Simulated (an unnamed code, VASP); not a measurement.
One calculation of Be3Mo2, two programs

```
Be Mo
1.0
    -1.39404    1.39404    6.97019
     1.39404   -1.39404    6.97019
     1.39404    1.39404   -6.97019
Be Mo
3 2
Direct
  0.10000 0.10000 0.00000
  0.50000 0.50000 0.00000
  0.90000 0.90000 0.00000
  0.30000 0.30000 0.00000
  0.70000 0.70000 0.00000
```

Alike in both runs: task single point; functional PBE; k mesh 8 × 8 × 8; occupations gaussian, width 0.1 eV; no spin polarisation.

```csv
,VASP,unnamed code
version,VASP 6.6.1,unnamed code
potentials or method,"VASP PAW PBE potentials, release 64 (Be, Mo_sv)","scalar-relativistic, plane waves, PAW"
plane-wave cutoff (eV),520,420
valence electrons in the cell,34,34
```

VASP gave:

| Quantity | Value |
| --- | --- |
| gap on the k mesh at the Fermi level (eV) | none |
| rms of the force components (eV/Å) | 1.522 |

Task: Estimate the unnamed code's values.

Result: gap on the k mesh at the Fermi level (eV): none; rms of the force components (eV/Å): 1.478.

Atom by atom the forces differ by 0.044 eV/Å (rms over components). A gap of «none» marks a metal or a gap that the smearing closes. With one functional, cell and mesh, what is left measures potentials, basis and numerics.

The k mesh is coarse, so the values compare programs but aren't converged.

Time and hardware:

- unnamed code: 6.3 s of wall time on 1 thread of an Arm Neoverse N1, started by `dft run input.yaml --threads 1 --pin off --max-ram 2560MiB --backend cpu --events-out ev --progress --plain --runs-dir out`.

Each time is that of a single run on a host shared with other jobs, which can slow it. A run may also have computed things that aren't shown. The unnamed code was a development build.
